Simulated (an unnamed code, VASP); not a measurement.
## SrAg2B2: VASP beside the unnamed code

```
CELL_PARAMETERS angstrom
3.57766 -2.07714 0.00018
3.57766 2.07714 0.00018
-2.32655 0.00000 5.94989
ATOMIC_POSITIONS crystal
Sr 0.00000 0.00000 0.50000
Ag 0.20764 0.20764 0.12140
Ag 0.79236 0.79236 0.87860
B 0.45241 0.45241 0.86283
B 0.54759 0.54759 0.13717
```

Change from the starting cell: species swapped into the CaIn2N2 type (C2/m, No. 12).

Alike in both runs: functional PBE; k mesh 6 × 6 × 2; occupations gaussian, width 0.1 eV; no spin polarisation.

The unnamed code relaxed the structure, and its values are those at the end. VASP's run is a single point on that final structure, the one shown.

```csv
,VASP,unnamed code
version,VASP 6.6.1,unnamed code
potentials or method,"VASP PAW PBE potentials, release 64 (Sr_sv, Ag, B)","scalar-relativistic, plane waves, PAW"
plane-wave cutoff (eV),520,420
valence electrons in the cell,38,54
```

|  | VASP | unnamed code | unnamed code less VASP |
| --- | --- | --- | --- |
| gap on the k mesh at the Fermi level (eV) | none | none | - |
| pressure (GPa) | 0.0 | 0.0 | -0.04 |
| rms of the force components (eV/Å) | 0.008 | 0.004 | -0.0047 |

A gap of «none» marks a metal or a gap that the smearing closes. VASP's potentials hold 38 valence electrons a cell and the unnamed code's 54, so a difference there can come from the potentials and not from the codes.

The k mesh is coarse, so the values compare programs but aren't converged.

Run times:

- unnamed code: 49 s of wall time on 1 thread of an Intel Xeon Platinum 8488C (Sapphire Rapids), started by `dft run input.yaml --threads 1 --pin off --max-ram 2560MiB --backend cpu --events-out ev --progress --plain --runs-dir out`.

Each run was timed once on a shared host, so it is rough. The unnamed code's time covers its whole relaxation, of 19 steps. The unnamed code was a development build.
